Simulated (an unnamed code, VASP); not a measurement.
## Two plane-wave programs on Cd2S

```
Cd S
1.0
     3.93826    0.00000    0.00000
    -1.96913    3.41063    0.00000
     0.00000    0.00000    5.68627
Cd S
2 1
Direct
  0.66667 0.33333 0.57875
  0.33333 0.66667 0.95379
  0.33333 0.66667 0.34461
```

Alike in both runs: task single point; functional PBEsol; k mesh 12 × 12 × 6; occupations gaussian, width 0.05 eV; no spin polarisation.

```csv
,VASP,unnamed code
version,VASP 6.6.1,unnamed code
potentials or method,"VASP PAW PBE potentials, release 64 (Cd, S)","scalar-relativistic, plane waves, PAW"
plane-wave cutoff (eV),520,420
valence electrons in the cell,30,46
```

```csv
,VASP,unnamed code,unnamed code less VASP
gap on the k mesh at the Fermi level (eV),none,none,-
pressure (GPa),1.0,0.7,-0.39
"traceless stress, the component that is largest in VASP (GPa)",7.73,7.39,-0.337
rms of the force components (eV/Å),1.310,1.268,-0.0427
```

VASP's potentials were made for PBE, not for PBEsol. Atom by atom the forces differ by 0.044 eV/Å (rms over components). A gap of «none» marks a metal or a gap that the smearing closes. VASP's potentials hold 30 valence electrons a cell and the unnamed code's 46, so a difference there can come from the potentials and not from the codes.

Time and hardware:

- unnamed code: 11 s of wall time on 1 thread (processor not recorded), started by `dft run input.yaml --threads 1 --pin off --max-ram 1331MiB --backend cpu --events-out ev --progress --plain --runs-dir out`.

Each time is that of a single run on a host shared with other jobs, which can slow it. A run may also have computed things that aren't shown. The unnamed code was a development build.
